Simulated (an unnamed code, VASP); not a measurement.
# Two plane-wave programs on Hf2TaN2

```
Hf Ta N
1.0
     1.63254    0.94255    7.70851
    -1.63254    0.94255    7.70851
     0.00000   -1.88510    7.70851
Hf Ta N
2 1 2
Direct
  0.56472 0.56472 0.56472
  0.43528 0.43528 0.43528
  0.00000 0.00000 0.00000
  0.72130 0.72130 0.72130
  0.27870 0.27870 0.27870
```

Alike in both runs: functional PBE; k mesh 6 × 6 × 6; occupations gaussian, width 0.1 eV; no spin polarisation.

The unnamed code relaxed the structure, and its values are those at the end. VASP's run is a single point on that final structure, the one shown.

```csv
,VASP,unnamed code
version,VASP 6.6.1,unnamed code
potentials or method,"VASP PAW PBE potentials, release 64 (Hf_pv, Ta_pv, N)","scalar-relativistic, plane waves, PAW"
plane-wave cutoff (eV),520,420
valence electrons in the cell,41,75
```

```tsv
	VASP	unnamed code	unnamed code less VASP
gap on the k mesh at the Fermi level (eV)	none	none	-
pressure (GPa)	-0.8	0.0	+0.75
rms of the force components (eV/Å)	0.064	0.008	-0.0557
```

A gap of «none» marks a metal or a gap that the smearing closes. VASP's potentials hold 41 valence electrons a cell and the unnamed code's 75, so a difference there can come from the potentials and not from the codes.

The k mesh is coarse, so the values compare programs but aren't converged. Spin-orbit coupling is off throughout.

Run times:

|  | unnamed code | VASP |
| --- | --- | --- |
| wall time | 5.3 min | not given |
| run on | 1 thread | 1 core |
| processor | Intel Xeon at 2.5 GHz (Skylake/Cascade Lake) | Intel Xeon 6975P-C (Granite Rapids) |
| launch command | `dft run input.yaml --threads 1 --pin off --max-ram 2560MiB --backend cpu --events-out ev --progress --plain --runs-dir out` | `mpirun -np 1 vasp_std > vasp.out` |

Each run was timed once on a shared host, so it is rough. The unnamed code's time covers its whole relaxation, of 20 steps. The unnamed code was a development build.
